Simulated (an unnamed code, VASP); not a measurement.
One calculation of InSb, two programs

```
CELL_PARAMETERS angstrom
-0.01733 3.26296 3.29549
3.26296 -0.01733 3.29549
3.24563 3.24563 0.00000
ATOMIC_POSITIONS crystal
In 0.99913 0.99913 0.00087
Sb 0.25087 0.25087 0.24913
```

Alike in both runs: task single point; functional r2SCAN; k mesh 10 × 10 × 10; occupations gaussian, width 0.01 eV; no spin polarisation.

```csv
,VASP,unnamed code
version,VASP 6.6.1,unnamed code
potentials or method,"VASP PAW PBE potentials, release 64 (In_d, Sb), cutoff 550 eV","scalar-relativistic, plane waves, PAW"
valence electrons in the cell,18,28
```

|  | VASP | unnamed code | unnamed code less VASP |
| --- | --- | --- | --- |
| gap on the k mesh at the Fermi level (eV) | 0.01 | 0.01 | -0.001 |
| least direct gap on the mesh (eV) | 0.01 | 0.01 | -0.001 |
| pressure (GPa) | 0.2 | 0.2 | +0.04 |
| traceless stress, the component that is largest in VASP (GPa) | 0.31 | 0.31 | -0.001 |

VASP's potentials were made for PBE, not for r2SCAN. The functional is the same, so the differences come from potentials, cutoffs and numerics. VASP's potentials hold 18 valence electrons a cell and the unnamed code's 28, so a difference there can come from the potentials and not from the codes.

Neither program's run includes spin-orbit coupling.

Run times:

|  | VASP | unnamed code |
| --- | --- | --- |
| wall time | not given | 23 s |
| run on | 1 core | 3 threads |
| processor | virtual AMD Turin | Intel Xeon at 2.3 GHz |
| launch command | `mpirun -np 1 vasp_std > vasp.out` | `dft run input.yaml --threads 3 --pin off --max-ram 6144MiB --backend cpu --events-out ev --progress --plain --runs-dir out` |

Each time is that of a single run on a shared host, so it is rough. A run may also have computed things that aren't shown. The unnamed code was a development build. These times show the scale of the cost.
